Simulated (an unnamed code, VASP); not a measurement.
**One calculation of WSe, two programs**

INCAR

```
PREC = Accurate
ENCUT = 520
EDIFF = 1E-6
ISMEAR = 0
SIGMA = 0.1
LREAL = F
LASPH = T
NELM = 150
ALGO = Normal
ISIF = 2
LWAVE = F
LCHARG = T
ISPIN = 2
MAGMOM = 2.5 2.5 0 0
LORBIT = 11
LMAXMIX = 4
GGA = PS
LELF = T
LVHAR = T
NBANDS = 32
```

The input KPOINTS:

```
regular mesh
0
Gamma
  18 18 6
```

File POSCAR:

```
WSe
1.0
    3.1036815592      0.0000000000      0.0000000000
   -1.5518407796      2.6878670756      0.0000000000
    0.0000000000      0.0000000000      7.6369321866
W Se
2 2
Direct
    0.0000000000      0.0000000000      0.0000000000
    0.0000000000      0.0000000000      0.5000000000
    0.3333333333      0.6666666667      0.2500000000
    0.6666666667      0.3333333333      0.7500000000
```

Input for the unnamed code:

```yaml
crystal:
  lattice:
    - [3.1036815599, 0.0, 0.0]
    - [-1.5518407799, 2.6878670762, 0.0]
    - [0.0, 0.0, 7.63693218]
  atoms:
    - { symbol: W, position: [0.0, 0.0, 0.0], spin: 2.5 }
    - { symbol: W, position: [0.0, 0.0, 0.5], spin: 2.5 }
    - { symbol: Se, position: [0.3333333333, 0.6666666667, 0.25] }
    - { symbol: Se, position: [0.6666666667, 0.3333333333, 0.75] }
basis:
  ecutwfc: 420
kpoints:
  mp_grid: { grid: [18, 18, 6] }
hamiltonian:
  xc: pbesol
scf:
  occupations: { method: gaussian, width: 0.1 }
  lower_state_search: "off"
output:
  forces: true
  stress: true
  eigenvalues: true
  populations: true
  write_density: true
  write_potential: true
  elf: true
  volumetric_format: npy
magnetization:
  spin_polarized: true
```

Alike in both runs: task single point; functional PBEsol; k mesh 18 × 18 × 6; occupations gaussian, width 0.1 eV; collinear spin.

|  | VASP | unnamed code |
| --- | --- | --- |
| version | VASP 6.6.1 | unnamed code |
| potentials or method | VASP PAW PBE potentials, release 64 (W_sv, Se) | scalar-relativistic, plane waves, PAW |
| plane-wave cutoff (eV) | 520 | 420 |
| valence electrons in the cell | 40 | 60 |

VASP gave:

* gap on the k mesh at the Fermi level (eV): none
* pressure (GPa): 0.6
* traceless stress, the component that is largest in VASP (GPa): 0.21
* net moment per atom (μB): 0.00

Task: Estimate the unnamed code's values.

Result: gap on the k mesh at the Fermi level (eV): none; pressure (GPa): 0.0; traceless stress, the component that is largest in VASP (GPa): 0.00; net moment per atom (μB): 0.00.

VASP's potentials were made for PBE, not for PBEsol. A gap of «none» marks a metal or a gap that the smearing closes. With one functional, cell and mesh, what is left measures potentials, basis and numerics. VASP's potentials hold 40 valence electrons a cell and the unnamed code's 60, so a difference there can come from the potentials and not from the codes. The unnamed code's warnings: seeded moment not kept.

Neither program's run includes spin-orbit coupling.

Run times:

|  | unnamed code | VASP |
| --- | --- | --- |
| wall time | 97 s | not given |
| run on | 1 thread | 1 core |
| processor | Arm Neoverse V2 | virtual AMD Turin |
| launch command | `dft run input.yaml --threads 1 --pin off --max-ram 2560MiB --backend cpu --events-out ev --progress --plain --runs-dir out` | `mpirun -np 1 vasp_std > vasp.out` |

Each time is that of a single run on a host shared with other jobs, which can slow it. A run may also have computed things that aren't shown. The unnamed code was a development build.
